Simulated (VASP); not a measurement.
Input of a VASP 6.6.1 run:

File INCAR:

```
PREC = Accurate
ENCUT = 600
EDIFF = 1E-6
ISMEAR = 0
SIGMA = 0.1
LREAL = F
LASPH = T
NELM = 100
ALGO = Normal
ISIF = 3
LWAVE = F
LCHARG = F
GGA = PE
IBRION = 2
NSW = 80
EDIFFG = -0.025
```

File KPOINTS:

```
regular mesh
0
Gamma
  4 4 4
```

Contents of POSCAR:

```
MgH2
1.0
    1.5249432098     -2.6285975012      0.0208553758
   -4.5809925613     -2.6321556715     -0.0218530566
   -0.0370631900      0.0203986957     -5.2731824378
Mg H
2 4
Direct
    0.0014989827      0.9994746906     -0.0114738708
    0.5028119529      0.5076289488     -0.0033401754
    0.4811574496      0.8250793653      0.8155040132
    0.9893410081      0.3367265506      0.8310539343
    1.0273622753      0.6666690246      0.1941967017
    0.4978283314      0.1644214201      0.1740593970
```

Potentials or basis: VASP PAW PBE potentials, release 64 (Mg, H).

Launch:

```bash
$ cat potpaw_PBE.64/Mg/POTCAR potpaw_PBE.64/H/POTCAR > POTCAR
$ mpirun -np 1 vasp_std > vasp.out
```

**Question.** Predict the band gap on the k mesh.

**Answer.** 4.65 eV.

**Question.** Estimate the relaxed volume.

**Answer.** 13.73 Å³/atom.

The path:
```tsv
step	energy change (eV)	largest force (eV/Å)	pressure (GPa)	volume (Å³)
1	0.0000	0.4900	-1.19	84.66
2	-0.0369	0.3136	-0.56	83.38
3	-0.0536	0.1830	0.36	81.73
4	-0.0536	0.1741	0.31	81.82
5	-0.0594	0.1134	0.18	82.01
6	-0.0611	0.0965	0.07	82.19
7	-0.0631	0.0585	-0.03	82.35
8	-0.0642	0.0562	-0.16	82.58
9	-0.0650	0.0307	-0.01	82.34
10	-0.0651	0.0368	0.06	82.22
11	-0.0653	0.0268	0.03	82.29
12	-0.0655	0.0288	-0.03	82.42
13	-0.0657	0.0157	0.00	82.40
```

Caveat: the k points lie up to 0.52 Å⁻¹ apart in the final cell. A k mesh can miss the band edges.

The PBE cell relaxation behind this (6 atoms in its input) took 90 s of wall time on one MPI rank of Intel Xeon 8481C. The host was shared with other jobs, which can slow a run.
